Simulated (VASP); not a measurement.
A run of VASP 6.6.1:

POSCAR

```
SiNi3
1.0
    3.5420000000      0.0000000000      0.0000000000
    0.0000000000      3.5420000000      0.0000000000
    0.0000000000      0.0000000000      3.5420000000
Ni Si
3 1
Direct
    0.5000000000      0.5000000000      0.0000000000
    0.5000000000      0.0000000000      0.5000000000
    0.0000000000      0.5000000000      0.5000000000
    0.0000000000      0.0000000000      0.0000000000
```

INCAR.step1

```
SYSTEM = SiNi3
ALGO     = Normal         ! electronic algorithm
EDIFF    = 1E-5           ! SCF threshold, eV
ENCUT    = 520            ! plane-wave cutoff, eV
GGA      = PE             ! functional
ISIF     = 2              ! what is computed and relaxed
ISMEAR   = -1             ! smearing method
ISPIN    = 2              ! spin polarisation
KPAR     = 4            
LASPH    = .TRUE.         ! aspherical terms in the spheres
LCHARG   = .FALSE.        ! write CHGCAR
LMAXMIX  = 4              ! l up to which the mixer works
LORBIT   = 11             ! projections on sites
LREAL    = .FALSE.        ! projectors in reciprocal space
LWAVE    = .TRUE.         ! write WAVECAR
MAGMOM   = 1 1 1 0        ! initial moments
NBANDS   = 29             ! bands
NELM     = 150            ! most SCF steps
PREC     = Accurate       ! precision mode
SIGMA    = 0.05           ! smearing width, eV
```

File INCAR.step2:

```
SYSTEM = SiNi3
AEXX     = 0.25           ! exact-exchange fraction
ALGO     = Normal         ! electronic algorithm
EDIFF    = 1E-6           ! SCF threshold, eV
ENCUT    = 520            ! plane-wave cutoff, eV
ISIF     = 2              ! what is computed and relaxed
ISMEAR   = -1             ! smearing method
ISPIN    = 2              ! spin polarisation
ISTART   = 1            
KPAR     = 4            
LASPH    = .TRUE.         ! aspherical terms in the spheres
LCHARG   = .FALSE.        ! write CHGCAR
LHFCALC  = .TRUE.         ! exact exchange
LMAXMIX  = 4              ! l up to which the mixer works
LMIXTAU  = .TRUE.       
LORBIT   = 11             ! projections on sites
LREAL    = .FALSE.        ! projectors in reciprocal space
LWAVE    = .FALSE.        ! write WAVECAR
MAGMOM   = 1 1 1 0        ! initial moments
METAGGA  = R2SCAN         ! meta-GGA
NBANDS   = 29             ! bands
NELM     = 150            ! most SCF steps
PREC     = Accurate       ! precision mode
PRECFOCK = Normal       
SIGMA    = 0.05           ! smearing width, eV
```

File KPOINTS:

```
k-points
0
G
  4 4 4
  0 0 0
```

Potentials or basis: VASP PAW PBE potentials, release 64 (Ni, Si).

Launch:

```sh
$ cat potpaw_PBE.64/Ni/POTCAR potpaw_PBE.64/Si/POTCAR > POTCAR
$ cp INCAR.step1 INCAR
$ mpirun -np 4 vasp_std > vasp.out
$ cp INCAR.step2 INCAR
$ mpirun -np 4 vasp_std > vasp.out
```

Hardware: 4 MPI ranks on Intel(R) Xeon(R) Platinum 8259CL CPU @ 2.50GHz (Skylake/Cascade Lake), on a shared host.

Problem. Estimate the wall time of this run.

Solution. It took 29 min on 4 MPI ranks on Intel(R) Xeon(R) Platinum 8259CL CPU @ 2.50GHz (Skylake/Cascade Lake), on a shared host, peak memory 0.21 GiB a rank. Counts: k points 10.
